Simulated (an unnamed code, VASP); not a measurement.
# CsCl in VASP and in the unnamed code

The input INCAR:

```
SYSTEM = CsCl
PREC     = Accurate       ! precision mode
ENCUT    = 400            ! plane-wave cutoff, eV
EDIFF    = 1E-8           ! SCF threshold, eV
ISMEAR   = -1             ! smearing method
SIGMA    = 0.03           ! smearing width, eV
LREAL    = .False.        ! projectors in reciprocal space
LASPH    = .True.         ! aspherical terms in the spheres
NELM     = 120            ! most SCF steps
ALGO     = Normal         ! electronic algorithm
ISIF     = 2              ! what is computed and relaxed
LWAVE    = .False.        ! write WAVECAR
LCHARG   = .False.        ! write CHGCAR
GGA      = PE             ! functional
LEFG     = .True.       
NBANDS   = 15             ! bands
GGA_COMPAT= .False.
```

KPOINTS

```
regular mesh
0
Gamma
  6 6 6
  0 0 0
```

Contents of POSCAR:

```
CsCl
1.0
    4.1906021792      0.0000000000      0.0000000000
    0.0000000000      4.1906021792      0.0000000000
    0.0000000000      0.0000000000      4.1906021792
Cs Cl
1 1
Direct
    0.0000000000      0.0000000000      0.0000000000
    0.5000000000      0.5000000000      0.5000000000
```

Input for the unnamed code:

```yaml
crystal:
  lattice:
    - [4.1906021792, 0.0, 0.0]
    - [0.0, 4.1906021792, 0.0]
    - [0.0, 0.0, 4.1906021792]
  atoms:
    - { symbol: Cs, position: [0.0, 0.0, 0.0] }
    - { symbol: Cl, position: [0.5, 0.5, 0.5] }
kpoints:
  mp_grid: { grid: [6, 6, 6] }
scf:
  occupations: { method: fermi_dirac, width: 0.03 }
hamiltonian:
  xc: pbe
  pseudopotentials: { kind: paw }
output:
  forces: true
  stress: true
  eigenvalues: true
  efg: { contact_densities: true }
```

Change from the starting cell: volume scaled by 1.05, PAW files.

Alike in both runs: task electric field gradients; functional PBE; k mesh 6 × 6 × 6; occupations fermi-dirac, width 0.03 eV; no spin polarisation.

|  | VASP | unnamed code |
| --- | --- | --- |
| version | VASP 6.6.1 | unnamed code |
| potentials or method | VASP PAW PBE potentials, release 64 (Cs_sv, Cl) | PAW with the unnamed code's default frozen-core files, scalar-relativistic |
| plane-wave cutoff (eV) | 400 | 420 |
| valence electrons in the cell | 16 | 16 |

The unnamed code gave:

* gap on the k mesh at the Fermi level (eV): 5.05
* pressure (GPa): 0.2

Task: Which values does VASP return?

Result: gap on the k mesh at the Fermi level (eV): 5.04; pressure (GPa): 0.2.

Spin-orbit coupling is off throughout.
